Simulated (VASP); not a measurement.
Write the native input for VASP 6.6.1 that does the following.

* Task: electric field gradients
* Functional: PBE
* Potentials or basis: VASP PAW PBE potentials, release 64 (Nb_sv, Si)
* Cutoff: 520 eV
* k mesh: 14 × 14 × 14
* Occupations: fermi-dirac, width 0.05 eV
* Spin: no spin polarisation
* Dipole correction: no
* Further INCAR settings: ALGO = Normal; EDIFF = 1e-08; NBANDS = 16

The structure of NbSi (rocksalt type) lies in POSCAR:

```
NbSi
1.0
   -0.0386047674      2.5543487786      2.5543487786
    2.5543487786     -0.0386047674      2.5543487786
    2.5543487786      2.5543487786     -0.0386047674
Nb Si
1 1
Direct
    0.0000000000      0.0000000000      0.0000000000
    0.5000000000      0.5000000000      0.5000000000
```

This cell differs from its parent crystal: equal xy, yz and zx shear strains of -1.5 %.

These files were run (other wordings do the same):

INCAR

```
PREC = Accurate
ENCUT = 520
EDIFF = 1E-8
ISMEAR = -1
SIGMA = 0.05
LREAL = F
LASPH = T
NELM = 80
ALGO = Normal
ISIF = 2
LWAVE = F
LCHARG = F
GGA = PE
LEFG = T
NBANDS = 16
```

KPOINTS

```
Automatic mesh
0
Gamma
  14 14 14
```

Potentials or basis: VASP PAW PBE potentials, release 64 (Nb_sv, Si).

Launch:

```console
$ cat potpaw_PBE.64/Nb_sv/POTCAR potpaw_PBE.64/Si/POTCAR > POTCAR
$ mpirun -np 1 vasp_std > vasp.out
```

Results of the run:

```json
{
  "Pressure": "-0.1 GPa",
  "Band gap on the k mesh": "zero (an odd number of electrons rules out a gap without spin polarisation)",
  "Largest electric field gradient by atom": "Nb -2.4; Si +3.2 V/Å²"
}
```

Caveat: the cell differs from its parent crystal (equal xy, yz and zx shear strains of -1.5 %); without QUAD_EFG the Cq values of the log hold for a quadrupole moment of 1 mb, not for the nuclei; an odd number of electrons without spin polarisation forces a metal; a magnetic or distorted state may lie lower.

It took 2.6 min on 1 thread of AMD EPYC 7R43 64-Core Processor (Zen 3) (shared host), peak memory 0.24 GiB.
